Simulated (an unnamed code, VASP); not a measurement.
Two plane-wave programs on Al2Cu

```
CELL_PARAMETERS angstrom
-2.02463 2.02463 2.64829
2.02463 -2.02463 2.64829
2.02463 2.02463 -2.64829
ATOMIC_POSITIONS crystal
Al 0.75000 0.25000 0.50000
Al 0.25000 0.75000 0.50000
Cu 0.50000 0.50000 0.00000
```

Change from the starting cell: strain -0.0750 x Voigt [0, 0, 1, 0, 0, 0], atoms carried along.

Alike in both runs: task single point; functional PBEsol; k mesh 16 × 16 × 16; occupations gaussian, width 0.15 eV; no spin polarisation.

|  | VASP | unnamed code |
| --- | --- | --- |
| version | VASP 6.6.1 | unnamed code |
| potentials or method | VASP PAW PBE potentials, release 64 (Al, Cu) | scalar-relativistic, plane waves, PAW |
| plane-wave cutoff (eV) | 520 | 420 |
| valence electrons in the cell | 17 | 25 |

```csv
,VASP,unnamed code,unnamed code less VASP
gap on the k mesh at the Fermi level (eV),none,none,-
pressure (GPa),10.4,10.1,-0.33
"traceless stress, the component that is largest in VASP (GPa)",7.53,7.54,+0.011
```

VASP's potentials were made for PBE, not for PBEsol. A gap of «none» marks a metal or a gap that the smearing closes. With one functional, cell and mesh, what is left measures potentials, basis and numerics. VASP's potentials hold 17 valence electrons a cell and the unnamed code's 25, so a difference there can come from the potentials and not from the codes.

Run times:

- unnamed code: 3.8 s of wall time on 1 thread of an AMD EPYC 9R45 (Zen 5), started by `dft run input.yaml --threads 1 --pin off --max-ram 2560MiB --backend cpu --events-out ev --progress --plain --runs-dir out`.

Each run was timed once on a host shared with other jobs, which can slow it. A run may also have computed things that aren't shown. The unnamed code was a development build.
